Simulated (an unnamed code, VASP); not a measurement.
# C in VASP and in the unnamed code

```
C
1.0
     0.00000    1.78014    1.78014
     1.78014    0.00000    1.78014
     1.78014    1.78014    0.00000
C
2
Direct
  0.00000 0.00000 0.00000
  0.25000 0.25000 0.25000
```

Alike in both runs: functional r2SCAN; k mesh 26 × 26 × 26; occupations gaussian, width 0.02 eV; no spin polarisation.

The unnamed code relaxed the structure, and its values are those at the end. VASP's run is a single point on that final structure, the one shown.

```csv
,VASP,unnamed code
version,VASP 6.6.1,unnamed code
potentials or method,"VASP PAW PBE potentials, release 64 (C)","scalar-relativistic, plane waves, PAW"
plane-wave cutoff (eV),660,500
valence electrons in the cell,8,8
```

|  | VASP | unnamed code | unnamed code less VASP |
| --- | --- | --- | --- |
| gap on the k mesh at the Fermi level (eV) | 4.34 | 4.37 | +0.028 |
| least direct gap on the mesh (eV) | 5.85 | 5.90 | +0.044 |
| pressure (GPa) | 0.1 | 0.0 | -0.13 |

VASP's potentials were made for PBE, not for r2SCAN.

Time and hardware:

|  | VASP | unnamed code |
| --- | --- | --- |
| wall time | not given | 3.2 s |
| run on | 1 core | 4 threads |
| processor | virtual AMD Turin | AMD EPYC 9R45 (Zen 5) |
| launch command | `mpirun -np 1 vasp_std > vasp.out` | `dft run input.yaml --threads 4 --pin off --max-ram 14336MiB --backend cpu --events-out ev --progress --plain --runs-dir out` |

Each time is that of a single run on a shared host, so it is rough. The unnamed code's time covers its whole relaxation, of 4 steps. The unnamed code was a development build.
